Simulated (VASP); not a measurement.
A run of VASP 6.6.1 is set up as follows.

Contents of INCAR:

```
PREC = Accurate
ENCUT = 750
EDIFF = 1E-6
ISMEAR = 0
SIGMA = 0.1
LREAL = False
LASPH = True
NELM = 120
ALGO = Normal
ISIF = 2
LWAVE = False
LCHARG = True
GGA = PS
LELF = True
LVHAR = True
NBANDS = 8
GGA_COMPAT = False
```

KPOINTS

```
Automatic mesh
0
Gamma
  18 18 18
```

Contents of POSCAR:

```
Li
1.0
   -1.5927575114      1.5927575114      1.5927575114
    1.5927575114     -1.5927575114      1.5927575114
    1.5927575114      1.5927575114     -1.5927575114
Li
1
Direct
    0.0000000000      0.0000000000      0.0000000000
```

Potentials or basis: VASP PAW PBE potentials, release 64 (Li_sv).

Command:

```bash
$ cat potpaw_PBE.64/Li_sv/POTCAR > POTCAR
$ mpirun -np 1 vasp_std > vasp.out
```

Estimate the pressure.

4.3 GPa.

What does it give for the band gap on the k mesh?

Zero (an odd number of electrons rules out a gap without spin polarisation).

Caveat: the cell stands under pressure; the PAW data sets were made with another functional, which shifts forces and pressure a little.

Run time: the PBEsol single point behind this took 22 s on one MPI rank of Intel Xeon 8481C. The host was shared with other jobs, which can slow a run.
